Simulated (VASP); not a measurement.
Set up this calculation in VASP 6.6.1, as the native input.

- Task: single point
- Functional: PBE
- Potentials or basis: VASP PAW PBE potentials, release 64 (Sn_d, O)
- Cutoff: 520 eV
- k mesh: 9 × 9 × 1
- Occupations: gaussian, width 0.01 eV
- Spin: no spin polarisation
- Dipole correction: yes
- Further INCAR settings: ALGO = Normal; EDIFF = 1e-06; NBANDS = 20

The structure of SnO2 lies in POSCAR:

```
SnO2
1.0
    3.0620983350      0.0000000000      0.0000000000
   -1.5310491675      2.6518549470      0.0000000000
    0.0000000000      0.0000000000     28.8864204808
Sn O
1 2
Direct
    0.3333333333      0.6666666667      0.3115650832
    0.6666666667      0.3333333333      0.3533667906
    0.6666666667      0.3333333333      0.2697633758
```

The input as run:

INCAR

```
SYSTEM = SnO2
PREC = Accurate
ENCUT = 520
EDIFF = 1E-6
ISMEAR = 0
SIGMA = 0.01
LREAL = .False.
LASPH = .True.
NELM = 80
ALGO = Normal
ISIF = 2
LWAVE = .False.
LCHARG = .False.
LDIPOL = .True.
IDIPOL = 3
DIPOL = 0.5 0.5 0.312
GGA = PE
NBANDS = 20
```

KPOINTS

```
Automatic mesh
0
Gamma
  9 9 1
  0 0 0
```

Potentials or basis: VASP PAW PBE potentials, release 64 (Sn_d, O).

Command:

```bash
$ cat potpaw_PBE.64/Sn_d/POTCAR potpaw_PBE.64/O/POTCAR > POTCAR
$ mpirun -np 1 vasp_std > vasp.out
```

Results of the run:

```json
{
 "Largest force": "0.720 eV/Å",
 "Band gap on the k mesh": "0.64 eV (least direct gap 1.36 eV)"
}
```

Caveat: semilocal functionals underestimate gaps, and a narrow one can read as zero; spin-orbit coupling is left out, which moves the levels of the heavy elements.

It took 92 s on 1 thread of Intel Xeon 8259CL, with other jobs on the host, peak memory 0.34 GiB.
